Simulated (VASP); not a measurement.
# ScAl3 (I4/mmm) in VASP: notebook, part 2 of 2

VASP 6.6.1. The steps go on from the part before.

### Step 3. Single point, PBEsol (18.45 Å³/atom)

This run uses another cell than the first one, of 18.45 Å³/atom.

INCAR reads:

```
SYSTEM = ScAl3
ALGO = Fast ; EDIFF = 1E-6
ENCUT = 520 ; GGA = PS
ISIF = 2 ; ISMEAR = 0
LASPH = .TRUE. ; LCHARG = .FALSE.
LREAL = .FALSE. ; LWAVE = .FALSE.
NBANDS = 18 ; NELM = 60
PREC = Accurate ; SIGMA = 0.1
```

KPOINTS reads:

```
k-points
0
G
  14 14 14
  0 0 0
```

POSCAR reads:

```
ScAl3
1.0
   -2.0330619390      2.0330619390      4.4634992380
    2.0330619390     -2.0330619390      4.4634992380
    2.0330619390      2.0330619390     -4.4634992380
Sc Al
1 3
Direct
    0.0000000000      0.0000000000      0.0000000000
    0.7500000000      0.2500000000      0.5000000000
    0.2500000000      0.7500000000      0.5000000000
    0.5000000000      0.5000000000      0.0000000000
```

Potentials or basis: VASP PAW PBE potentials, release 64 (Sc_sv, Al).

The run is started by

```sh
$ cat potpaw_PBE.64/Sc_sv/POTCAR potpaw_PBE.64/Al/POTCAR > POTCAR
$ mpirun -np 1 vasp_std > vasp.out
```

OUTCAR:

```text
SYSTEM = ScAl3
   EDIFF = 1E-6
   ENCUT = 520
   GGA = PS
   ISIF = 2
   ISMEAR = 0
   LASPH = .TRUE.
   LREAL = .FALSE.
   NELM = 60
   PREC = Accurate

 ion  position               nearest neighbor table
   1  0.000  0.000  0.000-   4 2.88   4 2.88   4 2.88   4 2.88   3 3.02   2 3.02   3 3.02   3 3.02
                             2 3.02   2 3.02   3 3.02   2 3.02
   2  0.750  0.250  0.500-   3 2.88   3 2.88   3 2.88   3 2.88   4 3.02   1 3.02   4 3.02   1 3.02
                             4 3.02   4 3.02   1 3.02   1 3.02
   3  0.250  0.750  0.500-   2 2.88   2 2.88   2 2.88   2 2.88   4 3.02   1 3.02   4 3.02   4 3.02
                             1 3.02   1 3.02   4 3.02   1 3.02
   4  0.500  0.500  0.000-   1 2.88   1 2.88   1 2.88   1 2.88   3 3.02   2 3.02   3 3.02   2 3.02
                             3 3.02   3 3.02   2 3.02   2 3.02

  LATTYP: Found a body centered tetragonal cell.
 ALAT       =     4.0661238780
 C/A-ratio  =     2.1954565930

  Lattice vectors:

 A1 = (  -2.0330619390,   2.0330619390,   4.4634992380)
 A2 = (   2.0330619390,  -2.0330619390,   4.4634992380)
 A3 = (   2.0330619390,   2.0330619390,  -4.4634992380)

Analysis of symmetry for initial positions (statically):
=====================================================================
 Subroutine PRICEL returns:
 Original cell was already a primitive cell.

 Routine SETGRP: Setting up the symmetry group for a
 body centered tetragonal supercell.

 Subroutine GETGRP returns: Found 16 space group operations
 (whereof 16 operations were pure point group operations)
 out of a pool of 16 trial point group operations.

The static configuration has the point symmetry D_4h.

Analysis of symmetry for dynamics (positions and initial velocities):
=====================================================================
 Subroutine PRICEL returns:
 Original cell was already a primitive cell.

 Routine SETGRP: Setting up the symmetry group for a
 body centered tetragonal supercell.

 Subroutine GETGRP returns: Found 16 space group operations
[... 129 lines left out ...]
  Fermi-wavevector in a.u.,A,eV,Ry     =   1.059431  2.002034 15.271093  1.122394
  Thomas-Fermi vector in A             =   2.194776
   LORBIT       =      0    0 simple, 1 ext, 2 COOP (PROOUT), +10 PAW based schemes
   GGA     = PS    functional components
   LHFCALC =     F    Hartree Fock is set to
   AEXX    =    0.0000 exact exchange contribution
   IVDW    =     0    specifies the selected vdW correction
   LEPSILON=     F    determine dielectric tensor
   LRPA    =     F    only Hartree local field effects (RPA)
 non-spin polarized calculation
 RMM-DIIS sequential band-by-band and
 Gauss-broadening in eV      SIGMA  =   0.10
  energy-cutoff  :      520.00
  volume of cell :       73.80
 maximum number of plane-waves:      2009
   NGX = 19   NGY = 19   NGZ = 19

 number of electron      20.0000001 magnetization

 Free energy of the ion-electron system (eV)
  ---------------------------------------------------
  ext. energy  EPLUGINS =         0.00000000
  ---------------------------------------------------
  free energy    TOTEN  =       -20.32310541 eV

  energy without entropy =      -20.31171027  energy(sigma->0) =      -20.31740784

 E-fermi :   6.1582     XC(G=0): -10.2042

 val. band max:        6.1563111102   @ k =  -0.3571   0.5000   0.2857
 cond. band min:       6.1589625743   @ k =  -0.1429   0.1429   0.0714
 fundamental gap:      0.0026514642
 Fermi energy:         6.1582044337

 k-point     1 :       0.0000    0.0000    0.0000
  band No.  band energies     occupation
      1     -42.6071      2.00000
      2     -21.3833      2.00000
      3     -21.3664      2.00000
      4     -21.3664      2.00000
      5      -3.0824      2.00000
      6       3.6293      2.00000
[... 481 lines left out ...]
      5      -1.8254      2.00000
      6       1.6468      2.00000
[... 10 lines left out ...]
     17      10.8707      0.00000
     18      12.2212      0.00000

 [... further k-points ...]

------------------------ aborting loop because EDIFF is reached ----------------------------------------

  FORCE on cell =-STRESS in cart. coord.  units (eV):
  Direction    XX          YY          ZZ          XY          YZ          ZX
  --------------------------------------------------------------------------------------
  -------------------------------------------------------------------------------------
  Total       -2.0629581     -2.0629581     -2.0190020      0.0000000      0.0000000     -0.0000000
  in kB      -44.7882737    -44.7882737    -43.8339547      0.0000000      0.0000000     -0.0000000
  external PRESSURE =     -44.4701674 kB  Pullay stress =       0.0000000 kB

 VOLUME and BASIS-vectors are now :
 -----------------------------------------------------------------------------
  energy-cutoff  :      520.00
  volume of cell :       73.80
      direct lattice vectors                 reciprocal lattice vectors
    -2.033061939  2.033061939  4.463499238     0.000000000  0.245934465  0.112019735
     2.033061939 -2.033061939  4.463499238     0.245934465  0.000000000  0.112019735
     2.033061939  2.033061939 -4.463499238     0.245934465  0.245934465  0.000000000

 POSITION                                       TOTAL-FORCE (eV/Angst)
 -----------------------------------------------------------------------------------
      0.00000      0.00000      0.00000         0.000000     -0.000000     -0.000000
     -0.00000      2.03306      2.23175        -0.000000     -0.000000      0.000000
      2.03306     -0.00000      2.23175         0.000000      0.000000     -0.000000
      0.00000      0.00000      4.46350         0.000000     -0.000000     -0.000000
 -----------------------------------------------------------------------------------
    total drift:                               -0.000000     -0.000000      0.000000

  FREE ENERGIE OF THE ION-ELECTRON SYSTEM (eV)
  ---------------------------------------------------
  free  energy   TOTEN  =       -20.3231054149 eV

  energy  without entropy=      -20.3117102696  energy(sigma->0) =      -20.31740784
```

It took 9.3 min on 1 thread of Oxide Virtual Turin-like, shared host; peak memory 0.43 GiB.

What came out:

```
Free energy            : -20.3231 eV
Pressure               : -4.4 GPa
Band gap on the k mesh : zero (bands 10 and 11 overlap by 2.07 eV)
```

Levels at points of the mesh, in eV from the Fermi level:
```
           k point  band 8  band 9  band 10  band 11  band 12  band 13
(0.00, 0.00, 0.00)   -0.97   -0.97    -0.84     1.28     1.54     1.54
(0.50, 0.00, 0.00)   -2.78   -0.67     0.35     1.11     1.80     2.60
(0.50, 0.50, 0.00)   -3.32   -2.38    -1.88    -0.47     2.43     2.69
(0.50, 0.50, 0.50)   -0.96   -0.96     0.21     1.45     1.45     1.85
```

Caveat: the cell stands under tension; the PAW data sets were made with another functional, which shifts forces and pressure a little.

### Step 4. Single point, PBEsol (19.15 Å³/atom)

This run uses another cell than the first one, of 19.15 Å³/atom.

INCAR reads:

```
ALGO = Fast
EDIFF = 1E-7
ENCUT = 520
GGA = PS
ISIF = 2
ISMEAR = 0
LASPH = True
LCHARG = False
LREAL = False
LWAVE = False
NBANDS = 18
NELM = 80
PREC = Accurate
SIGMA = 0.1
```

KPOINTS reads:

```
k-points
0
Gamma
  14 14 14
```

POSCAR reads:

```
ScAl3
1.0
   -2.0552683234      2.0552683234      4.5323813863
    2.0552683234     -2.0552683234      4.5323813863
    2.0552683234      2.0552683234     -4.5323813863
Sc Al
1 3
Direct
    0.0000000000      0.0000000000      0.0000000000
    0.7500000000      0.2500000000      0.5000000000
    0.2500000000      0.7500000000      0.5000000000
    0.5000000000      0.5000000000      0.0000000000
```

Potentials or basis: VASP PAW PBE potentials, release 64 (Sc_sv, Al).

The run is started by

```sh
$ cat potpaw_PBE.64/Sc_sv/POTCAR potpaw_PBE.64/Al/POTCAR > POTCAR
$ mpirun -np 1 vasp_std > vasp.out
```

OUTCAR:

```text
EDIFF = 1E-7
   ENCUT = 520
   GGA = PS
   ISIF = 2
   ISMEAR = 0
   LASPH = True
   LREAL = False
   NELM = 80
   PREC = Accurate

 ion  position               nearest neighbor table
   1  0.000  0.000  0.000-   4 2.91   4 2.91   4 2.91   4 2.91   3 3.06   2 3.06   3 3.06   3 3.06
                             2 3.06   2 3.06   3 3.06   2 3.06
   2  0.750  0.250  0.500-   3 2.91   3 2.91   3 2.91   3 2.91   4 3.06   1 3.06   4 3.06   1 3.06
                             4 3.06   4 3.06   1 3.06   1 3.06
   3  0.250  0.750  0.500-   2 2.91   2 2.91   2 2.91   2 2.91   4 3.06   1 3.06   4 3.06   4 3.06
                             1 3.06   1 3.06   4 3.06   1 3.06
   4  0.500  0.500  0.000-   1 2.91   1 2.91   1 2.91   1 2.91   3 3.06   2 3.06   3 3.06   2 3.06
                             3 3.06   3 3.06   2 3.06   2 3.06

  LATTYP: Found a body centered tetragonal cell.
 ALAT       =     4.1105366468
 C/A-ratio  =     2.2052504457

  Lattice vectors:

 A1 = (  -2.0552683234,   2.0552683234,   4.5323813863)
 A2 = (   2.0552683234,  -2.0552683234,   4.5323813863)
 A3 = (   2.0552683234,   2.0552683234,  -4.5323813863)

Analysis of symmetry for initial positions (statically):
[... 181 lines left out ...]
 cond. band min:       5.8545791171   @ k =  -0.3571   0.5000   0.1429
 fundamental gap:      0.0018551599
 Fermi energy:         5.8542835133

 k-point     1 :       0.0000    0.0000    0.0000
  band No.  band energies     occupation
      1     -43.0444      2.00000
      2     -21.8071      2.00000
      3     -21.7920      2.00000
      4     -21.7920      2.00000
      5      -3.2050      2.00000
      6       3.3004      2.00000
[... 481 lines left out ...]
      5      -1.9817      2.00000
      6       1.4174      2.00000
[... 10 lines left out ...]
     17      10.3590      0.00000
     18      11.1995      0.00000

 [... further k-points ...]

------------------------ aborting loop because EDIFF is reached ----------------------------------------

  FORCE on cell =-STRESS in cart. coord.  units (eV):
  Direction    XX          YY          ZZ          XY          YZ          ZX
  --------------------------------------------------------------------------------------
  -------------------------------------------------------------------------------------
  Total       -3.2211451     -3.2211451     -3.2791856      0.0000000      0.0000000      0.0000000
  in kB      -67.3902978    -67.3902978    -68.6045758      0.0000000      0.0000000      0.0000000
  external PRESSURE =     -67.7950572 kB  Pullay stress =       0.0000000 kB

 VOLUME and BASIS-vectors are now :
 -----------------------------------------------------------------------------
  energy-cutoff  :      520.00
  volume of cell :       76.58
      direct lattice vectors                 reciprocal lattice vectors
    -2.055268323  2.055268323  4.532381386     0.000000000  0.243277237  0.110317283
     2.055268323 -2.055268323  4.532381386     0.243277237  0.000000000  0.110317283
     2.055268323  2.055268323 -4.532381386     0.243277237  0.243277237  0.000000000

 POSITION                                       TOTAL-FORCE (eV/Angst)
 -----------------------------------------------------------------------------------
      0.00000      0.00000      0.00000         0.000000      0.000000     -0.000000
      0.00000      2.05527      2.26619         0.000000     -0.000000      0.000000
      2.05527      0.00000      2.26619        -0.000000      0.000000     -0.000000
      0.00000      0.00000      4.53238         0.000000      0.000000     -0.000000
 -----------------------------------------------------------------------------------
    total drift:                               -0.000000     -0.000000     -0.000000

  FREE ENERGIE OF THE ION-ELECTRON SYSTEM (eV)
  ---------------------------------------------------
  free  energy   TOTEN  =       -20.2255040624 eV

  energy  without entropy=      -20.2139409197  energy(sigma->0) =      -20.21972249
```

Run time: 10 min. Hardware: 1 thread of Oxide Virtual Turin-like, shared host; peak memory 0.44 GiB.

What came out:

```yaml
Free_energy: -20.2255 eV
Pressure: -6.8 GPa
Band_gap_on_the_k_mesh: zero (bands 10 and 11 overlap by 2.03 eV)
```

Levels at points of the mesh, in eV from the Fermi level:
```tsv
k point	band 6	band 7	band 8	band 9	band 10	band 11	band 12	band 13	band 14	band 15
(0.00, 0.00, 0.00)	-2.55	-2.16	-0.92	-0.92	-0.77	1.10	1.50	1.50	1.65	2.28
(0.50, 0.00, 0.00)	-6.28	-3.00	-2.81	-0.63	0.35	1.09	1.78	2.51	2.53	3.17
(0.50, 0.50, 0.00)	-4.77	-4.16	-3.23	-2.34	-1.87	-0.45	2.34	2.60	2.66	2.76
(0.50, 0.50, 0.50)	-6.78	-1.69	-0.93	-0.93	0.21	1.43	1.43	1.80	3.37	4.12
```

Caveat: the cell stands under tension; the PAW data sets were made with another functional, which shifts forces and pressure a little.

### Step 5. Overview

```tsv
cell	further INCAR settings	gap on the mesh (eV)	pressure (GPa)
a = 5.259 Å, angles 135.0, 135.0, 65.6°, 4 atoms	ALGO = Fast; EDIFF = 1e-06; NBANDS = 18	none	-2.3
a = 5.309 Å, angles 135.0, 135.0, 65.6°, 4 atoms	ALGO = Fast; EDIFF = 1e-06; NBANDS = 18	none	-4.4
a = 5.384 Å, angles 135.1, 135.1, 65.3°, 4 atoms	ALGO = Fast; EDIFF = 1e-07; NBANDS = 18	none	-6.8
```

Alike in all rows: task single point; level PBEsol; potentials or basis VASP PAW PBE potentials, release 64 (Sc_sv, Al); no spin polarisation; k mesh 14 × 14 × 14; cutoff (eV) 520; smearing gaussian 0.1 eV.

Caveats: the PAW data sets were made with another functional, which shifts forces and pressure a little; the cell stands under tension (at least some runs).

Absolute energies hang on the potentials; compare differences alone.
